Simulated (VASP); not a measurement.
Here is a VASP 6.6.1 calculation.

Contents of POSCAR:

```
ZrSi3
1.0
    3.9899433751      0.0000000000      0.0000000000
    0.0000000000      3.9899433751      0.0000000000
    0.0000000000      0.0000000000      3.9899433751
Zr Si
1 3
Direct
    0.0000000000      0.0000000000      0.0000000000
    0.0000000000      0.5000000000      0.5000000000
    0.5000000000      0.5000000000      0.0000000000
    0.5000000000      0.0000000000      0.5000000000
```

The input INCAR.step1:

```
PREC = Accurate
ENCUT = 520
EDIFF = 1E-6
ISMEAR = 0
SIGMA = 0.05
LREAL = F
LASPH = T
NELM = 150
ALGO = Normal
ISIF = 2
LWAVE = F
LCHARG = T
MAGMOM = 0 0 0 0 0 0 0 0 0 0 0 0
LSORBIT = T
GGA_COMPAT = F
LORBMOM = T
LMAXMIX = 4
GGA = PE
NBANDS = 38
```

The input KPOINTS.step1:

```
Automatic mesh
0
Gamma
  8 8 8
```

File INCAR.step2:

```
PREC = Accurate
ENCUT = 520
EDIFF = 1E-6
ISMEAR = -5
SIGMA = 0.05
LREAL = F
LASPH = T
NELM = 150
ALGO = Normal
ISIF = 2
LWAVE = F
LCHARG = F
MAGMOM = 0 0 0 0 0 0 0 0 0 0 0 0
LORBIT = 11
LSORBIT = T
GGA_COMPAT = F
LORBMOM = T
LMAXMIX = 4
GGA = PE
NBANDS = 38
NEDOS = 2001
ICHARG = 11
```

The input KPOINTS.step2:

```
Automatic mesh
0
Gamma
  12 12 12
```

Potentials or basis: VASP PAW PBE potentials, release 64 (Zr_sv, Si).

Command:

```bash
$ cat potpaw_PBE.64/Zr_sv/POTCAR potpaw_PBE.64/Si/POTCAR > POTCAR
$ cp INCAR.step1 INCAR
$ cp KPOINTS.step1 KPOINTS
$ mpirun -np 1 vasp_ncl > vasp.out
$ cp INCAR.step2 INCAR
$ cp KPOINTS.step2 KPOINTS
$ mpirun -np 1 vasp_ncl > vasp.out
```

Predict the net moment.

0.00 μB per cell.

Moments on the atoms (μB; x, y, z):
```
Zr  0.00 0.00 0.00
Si  0.00 0.00 0.00
Si  0.00 0.00 0.00
Si  0.00 0.00 0.00
```

The VASP run behind this (4 atoms in its input) took 5.4 min of wall time on one MPI rank of Intel Xeon Platinum 8259CL (Skylake/Cascade Lake). The host was shared with other jobs, which can slow a run.
